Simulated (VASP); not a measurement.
Set up this calculation in VASP 6.6.1, as the native input.

| Property | Result |
| --- | --- |
| Task | single point |
| Functional | PBEsol |
| Potentials or basis | VASP PAW PBE potentials, release 64 (In_d, Ga_d, P) |
| Cutoff | 500 eV |
| k mesh | 7 × 7 × 7 |
| Occupations | gaussian, width 0.01 eV |
| Spin | no spin polarisation |
| Dipole correction | no |
| Further INCAR settings | ALGO = Normal; EDIFF = 1e-06; NBANDS = 26 |

The structure of InGaP2 lies in POSCAR:

```
InGaP2
1.0
    2.0273720000      1.1705040000      6.6343430000
   -2.0273720000      1.1705040000      6.6343430000
    0.0000000000     -2.3410070000      6.6343430000
In Ga P
1 1 2
Direct
    0.5002470000      0.5002470000      0.5002470000
    0.0002190000      0.0002190000      0.0002190000
    0.1195750000      0.1195750000      0.1195750000
    0.6299580000      0.6299580000      0.6299580000
```

These files were run (other wordings do the same):

INCAR

```
SYSTEM = InGaP2
PREC = Accurate
ENCUT = 500
EDIFF = 1E-6
ISMEAR = 0
SIGMA = 0.01
LREAL = .False.
LASPH = .True.
NELM = 120
ALGO = Normal
ISIF = 2
LWAVE = .False.
LCHARG = .True.
GGA = PS
LELF = .True.
LVHAR = .True.
NBANDS = 26
GGA_COMPAT = .False.
```

KPOINTS

```
regular mesh
0
Gamma
  7 7 7
  0 0 0
```

Potentials or basis: VASP PAW PBE potentials, release 64 (In_d, Ga_d, P).

The run is started by

```bash
$ cat potpaw_PBE.64/In_d/POTCAR potpaw_PBE.64/Ga_d/POTCAR potpaw_PBE.64/P/POTCAR > POTCAR
$ mpirun -np 1 vasp_std > vasp.out
```

It gave:

| Quantity | Value |
| --- | --- |
| Pressure | -2.6 GPa |
| Largest force | 0.054 eV/Å |
| Band gap on the k mesh | 0.48 eV |

Caveat: semilocal functionals underestimate gaps, and a narrow one can read as zero; the PAW data sets were made with another functional, which shifts forces and pressure a little; spin-orbit coupling is left out, which moves the levels of the heavy elements.

Wall time 8.3 min on 1 thread of Intel Xeon 8481C, on a shared host, peak memory 0.45 GiB.
